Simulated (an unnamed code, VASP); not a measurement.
Two plane-wave programs on TiBr

The input INCAR:

```
SYSTEM = TiBr
  PREC = Accurate
  ENCUT = 520
  EDIFF = 1E-6
  ISMEAR = 0
  SIGMA = 0.1
  LREAL = .False.
  LASPH = .True.
  NELM = 150
  ALGO = Normal
  ISIF = 2
  LWAVE = .False.
  LCHARG = .False.
  ISPIN = 2
  MAGMOM = 1 0
  LORBIT = 11
  LMAXMIX = 4
  GGA = PE
  NBANDS = 20
```

Contents of KPOINTS:

```
regular mesh
0
Gamma
  6 6 6
  0 0 0
```

The input POSCAR:

```
TiBr
1.0
    0.0000000000      2.7456263700      2.7456263700
    2.7456263700      0.0000000000      2.7456263700
    2.7456263700      2.7456263700      0.0000000000
Ti Br
1 1
Direct
    0.5000000000      0.5000000000      0.5000000000
    0.0000000000      0.0000000000      0.0000000000
```

Input for the unnamed code:

```yaml
crystal:
  lattice:
    - [0.0, 2.74562637, 2.74562637]
    - [2.74562637, 0.0, 2.74562637]
    - [2.74562637, 2.74562637, 0.0]
  atoms:
    - { symbol: Ti, position: [0.5, 0.5, 0.5], spin: 1.0 }
    - { symbol: Br, position: [0.0, 0.0, 0.0] }
basis:
  ecutwfc: 420
kpoints:
  mp_grid: { grid: [6, 6, 6] }
hamiltonian:
  xc: pbe
scf:
  occupations: { method: gaussian, width: 0.1 }
  lower_state_search: "off"
output:
  forces: true
  stress: true
  eigenvalues: true
  populations: true
magnetization:
  spin_polarized: true
```

Change from the starting cell: species swapped into the PrN type (Fm-3m, No. 225).

Alike in both runs: task single point; functional PBE; k mesh 6 × 6 × 6; occupations gaussian, width 0.1 eV; collinear spin.

|  | VASP | unnamed code |
| --- | --- | --- |
| version | VASP 6.6.1 | unnamed code |
| potentials or method | VASP PAW PBE potentials, release 64 (Ti_sv, Br) | scalar-relativistic, plane waves, PAW |
| plane-wave cutoff (eV) | 520 | 420 |
| valence electrons in the cell | 19 | 19 |

|  | VASP | unnamed code | unnamed code less VASP |
| --- | --- | --- | --- |
| gap on the k mesh at the Fermi level (eV) | none | none | - |
| pressure (GPa) | -0.7 | -0.7 | -0.03 |
| net moment per atom (μB) | 0.98 | 0.99 | +0.002 |
| size of the moment on the site where the two differ most (μB) | 0.02 | 0.04 | +0.017 |

Site moments also hang on the region over which each program counts them. A gap of «none» marks a metal or a gap that the smearing closes.

Time and hardware:

- unnamed code: 2.3 s of wall time on 1 thread of an Arm Neoverse V2, started by `dft run input.yaml --threads 1 --pin off --max-ram 2560MiB --backend cpu --events-out ev --progress --plain --runs-dir out`.

Each time is that of a single run on a shared host, so it is rough. A run may also have computed things that aren't shown. The unnamed code was a development build.
